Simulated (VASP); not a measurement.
Crystal: Ga13B3As16.

```xyz
64
Lattice="10.9810 0.0000 0.0000 0.0000 10.9810 0.0000 0.0000 0.0000 10.9810" Properties=species:S:1:pos:R:3 pbc="T T T"
Ga   10.9622    0.0008    0.0115
Ga   10.9776    0.0005    5.4600
Ga    0.0006    5.4725   10.9744
Ga   10.9505    5.5024    5.4787
Ga    5.4865   10.9467    0.0087
Ga    5.4775    5.5055    5.5322
Ga    2.7297    2.7408   10.9645
Ga    2.7581    2.7727    5.5063
Ga    2.7311    8.2708    0.0282
Ga    8.2418    2.7564    0.0290
Ga    8.2299    2.7654    5.5123
Ga    8.2548    8.2446   10.9630
Ga    8.2392    8.2033    5.4700
Ga    2.7868   10.9744    8.2262
Ga    2.7437    5.4940    2.7172
Ga    2.7696    5.4823    8.2307
Ga    8.2066    0.0028    8.2357
Ga    8.1825    5.5029    2.7225
Ga    8.2347    5.4808    8.2348
Ga   10.9383    2.7392    2.7609
Ga    0.0099    2.7426    8.2531
Ga   10.9756    8.2338    2.7009
Ga    0.0231    8.2331    8.2449
Ga    5.4390    2.7382    2.7448
Ga    5.4789    2.7345    8.2569
Ga    5.4852    8.2371    2.7723
B     5.4927   10.9770    5.4753
B     5.4947    5.4961   10.9735
B     2.7653    8.2047    5.4945
B     2.7487   10.9712    2.7221
B     8.2491   10.9712    2.7548
B     5.5252    8.2159    8.2610
As    1.3608    1.3735    1.3566
As    1.3798    1.4081    6.8780
As    1.3861    6.8814    1.3828
As    1.3859    6.8684    6.8702
As    6.8311    1.3429    1.3736
As    6.8679    1.3604    6.8900
As    6.8569    6.8303    1.3673
As    6.8895    6.8590    6.8839
As    4.1557    4.1274    1.3813
As    4.0777    4.1054    6.8548
As    4.1441    9.5867    1.3742
As    4.0847    9.6172    6.8425
As    9.6077    4.0981    1.3675
As    9.6066    4.1437    6.8372
As    9.6213    9.5685    1.3537
As    9.5771    9.6043    6.8819
As    4.1500    1.3600    4.1401
As    4.0978    1.3770    9.6182
As    4.1291    6.8822    4.1286
As    4.0775    6.8443    9.5875
As    9.6239    1.3358    4.0969
As    9.6105    1.3539    9.6210
As    9.6212    6.8316    4.1057
As    9.5935    6.8542    9.6124
As    1.3803    4.1272    4.0942
As    1.3534    4.1319    9.6233
As    1.3774    9.6210    4.1405
As    1.3404    9.6044    9.6248
As    6.8390    4.1320    4.0874
As    6.8720    4.1248    9.6387
As    6.8767    9.5832    4.1106
As    6.8578    9.6048    9.6427
```

```yaml
Program: VASP 6.6.1
Task: relaxation of volume and atoms at fixed shape
Functional: PBEsol
Potentials_or_basis: VASP PAW PBE potentials, release 64 (Ga_d, B, As)
Cutoff: 600 eV
k_mesh: 1 × 1 × 1, shifted
Occupations: fermi-dirac, width 0.05 eV
Spin: no spin polarisation
```

At the start: pressure 2.2 GPa; volume 20.69 Å³/atom.

Q: Where does the relaxation end?

A: Over 18 steps the energy falls by 120.2 meV/atom and the volume is 20.75 Å³/atom (+0.3 %); space group P1 (No. 1, to 0.1 Å) before and after.

The path:
```
step  energy change (eV)  largest force (eV/Å)  pressure (GPa)  volume (Å³)
   1              0.0000                3.1623            2.15      1324.11
   2             -4.4142                1.5715           -1.98      1378.09
   3             -4.8728                1.0975           -3.32      1402.22
   4             -6.7719                1.0560            0.22      1329.15
   5             -6.7821                1.0619            0.52      1323.78
   6             -7.3600                0.4755            0.25      1325.17
   7             -7.4545                0.6284            0.15      1326.00
   8             -7.6164                0.2134           -0.20      1331.09
   9             -7.6295                0.1861           -0.31      1332.98
  10             -7.6637                0.1100            0.22      1323.83
  11             -7.6637                0.1090            0.25      1323.45
  12             -7.6784                0.0882           -0.02      1327.90
  13             -7.6786                0.0955           -0.05      1328.37
  14             -7.6849                0.0540           -0.03      1328.14
  15             -7.6863                0.0709           -0.01      1328.00
  16             -7.6890                0.0388            0.03      1327.37
  17             -7.6895                0.0455            0.03      1327.07
  18             -7.6914                0.0262           -0.03      1328.09
```

Final structure:
```yaml
crystal:
  lattice:
    - [10.99198, 0.00000, 0.00000]
    - [0.00000, 10.99198, 0.00000]
    - [0.00000, 0.00000, 10.99198]
  atoms:
    - { symbol: Ga, position: [0.99864, 0.00034, 0.01282] }
    - { symbol: Ga, position: [0.00441, 0.99522, 0.49113] }
    - { symbol: Ga, position: [0.00021, 0.49988, 0.99992] }
    - { symbol: Ga, position: [0.00555, 0.50558, 0.49901] }
    - { symbol: Ga, position: [0.49902, 0.99388, 0.00523] }
    - { symbol: Ga, position: [0.49506, 0.50875, 0.50560] }
    - { symbol: Ga, position: [0.25513, 0.24966, 0.00695] }
    - { symbol: Ga, position: [0.25386, 0.23943, 0.49544] }
    - { symbol: Ga, position: [0.25779, 0.75136, 0.00017] }
    - { symbol: Ga, position: [0.74483, 0.24931, 0.00526] }
    - { symbol: Ga, position: [0.74342, 0.24081, 0.49566] }
    - { symbol: Ga, position: [0.74032, 0.75121, 0.99909] }
    - { symbol: Ga, position: [0.74218, 0.75780, 0.50069] }
    - { symbol: Ga, position: [0.25716, 0.99241, 0.74181] }
    - { symbol: Ga, position: [0.25426, 0.50555, 0.24949] }
    - { symbol: Ga, position: [0.25759, 0.50874, 0.74848] }
    - { symbol: Ga, position: [0.73900, 0.99491, 0.74413] }
    - { symbol: Ga, position: [0.74475, 0.49899, 0.24520] }
    - { symbol: Ga, position: [0.74238, 0.50396, 0.75530] }
    - { symbol: Ga, position: [0.00115, 0.23830, 0.25115] }
    - { symbol: Ga, position: [0.99709, 0.25062, 0.75080] }
    - { symbol: Ga, position: [0.00324, 0.75948, 0.25604] }
    - { symbol: Ga, position: [0.00746, 0.75051, 0.74519] }
    - { symbol: Ga, position: [0.49953, 0.24281, 0.24853] }
    - { symbol: Ga, position: [0.49949, 0.24865, 0.74995] }
    - { symbol: Ga, position: [0.49689, 0.75580, 0.25208] }
    - { symbol: B, position: [0.49774, 0.98973, 0.49183] }
    - { symbol: B, position: [0.50066, 0.50587, 0.99397] }
    - { symbol: B, position: [0.26321, 0.75847, 0.49822] }
    - { symbol: B, position: [0.25856, 0.99184, 0.26245] }
    - { symbol: B, position: [0.74318, 0.99975, 0.25578] }
    - { symbol: B, position: [0.49803, 0.74802, 0.74556] }
    - { symbol: As, position: [0.14656, 0.10779, 0.14774] }
    - { symbol: As, position: [0.12275, 0.12289, 0.62422] }
    - { symbol: As, position: [0.12374, 0.62921, 0.12386] }
    - { symbol: As, position: [0.14625, 0.64530, 0.60844] }
    - { symbol: As, position: [0.63757, 0.10823, 0.13758] }
    - { symbol: As, position: [0.60411, 0.10848, 0.60815] }
    - { symbol: As, position: [0.60741, 0.61471, 0.11292] }
    - { symbol: As, position: [0.61228, 0.64033, 0.63779] }
    - { symbol: As, position: [0.39062, 0.39215, 0.11151] }
    - { symbol: As, position: [0.37351, 0.37183, 0.62283] }
    - { symbol: As, position: [0.36155, 0.88688, 0.14027] }
    - { symbol: As, position: [0.38908, 0.86142, 0.61126] }
    - { symbol: As, position: [0.87835, 0.37126, 0.12643] }
    - { symbol: As, position: [0.86933, 0.37611, 0.62333] }
    - { symbol: As, position: [0.85383, 0.88611, 0.14341] }
    - { symbol: As, position: [0.87774, 0.87533, 0.62336] }
    - { symbol: As, position: [0.37672, 0.09669, 0.37585] }
    - { symbol: As, position: [0.37623, 0.12176, 0.87634] }
    - { symbol: As, position: [0.36499, 0.64090, 0.38760] }
    - { symbol: As, position: [0.39903, 0.62949, 0.87327] }
    - { symbol: As, position: [0.86122, 0.10776, 0.36201] }
    - { symbol: As, position: [0.86840, 0.12275, 0.87524] }
    - { symbol: As, position: [0.86963, 0.62853, 0.37459] }
    - { symbol: As, position: [0.87753, 0.62898, 0.87470] }
    - { symbol: As, position: [0.12784, 0.37083, 0.37250] }
    - { symbol: As, position: [0.12834, 0.37618, 0.87465] }
    - { symbol: As, position: [0.15527, 0.87444, 0.37891] }
    - { symbol: As, position: [0.12632, 0.87619, 0.87706] }
    - { symbol: As, position: [0.61865, 0.37760, 0.37739] }
    - { symbol: As, position: [0.61089, 0.38553, 0.88953] }
    - { symbol: As, position: [0.62395, 0.89601, 0.37316] }
    - { symbol: As, position: [0.60487, 0.86113, 0.85997] }
```

Caveat: the PAW data sets were made with another functional, which shifts forces and pressure a little.

The PBEsol cell relaxation behind this (64 atoms in its input) needed 65 min of wall time on one NVIDIA H100 GPU, with one MPI rank of AMD EPYC 7R13 (Zen 3). Launch command: `mpirun -np 1 vasp_std > vasp.out`. The host and GPU were shared with other jobs.
